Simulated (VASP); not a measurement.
A run of VASP 6.6.1 is set up as follows.

The input INCAR:

```
SYSTEM = BN
ALGO = Normal ; EDIFF = 1E-6
ENCUT = 600 ; GGA = PS
GGA_COMPAT = .FALSE. ; ISIF = 2
ISMEAR = 0 ; LASPH = .TRUE.
LCHARG = .TRUE. ; LELF = .TRUE.
LREAL = .FALSE. ; LVHAR = .TRUE.
LWAVE = .FALSE. ; NBANDS = 16
NELM = 120 ; PREC = Accurate
SIGMA = 0.01
```

Contents of KPOINTS:

```
k-points
0
G
  12 12 6
  0 0 0
```

File POSCAR:

```
BN
1.0
    2.5500000000      0.0000000000      0.0000000000
   -1.2750000000      2.2083647797      0.0000000000
    0.0000000000      0.0000000000      4.2100000000
B N
2 2
Direct
    0.3333333333      0.6666666667     -0.0567277563
    0.6666666667      0.3333333333      0.4432722437
    0.3333333333      0.6666666667      0.4307277563
    0.6666666667      0.3333333333      0.9307277563
```

Potentials or basis: VASP PAW PBE potentials, release 64 (B, N).

The run is started by

```bash
$ cat potpaw_PBE.64/B/POTCAR potpaw_PBE.64/N/POTCAR > POTCAR
$ mpirun -np 1 vasp_std > vasp.out
```

Question: Predict the largest force.

Answer: 0.771 eV/Å.

Question: Estimate the pressure.

Answer: 23.0 GPa.

Question: What does it give for the band gap on the k mesh?

Answer: 3.05 eV (least direct gap 4.81 eV).

Forces in eV/Å, atoms in the order of the input:
```
B    0.000  0.000  0.771
B    0.000  0.000  0.771
N    0.000  0.000 -0.771
N    0.000  0.000 -0.771
```

Caveat: the cell differs from its parent crystal (atoms moved along the polar distortion); the stress differs along the axes, from 2 to 64 GPa; the PAW data sets were made with another functional, which shifts forces and pressure a little. A k mesh can miss the band edges.

Run time: the PBEsol single point behind this (4 atoms in its input) took 29 s (wall time) on one MPI rank of Intel Xeon 8481C. The host was shared with other jobs.
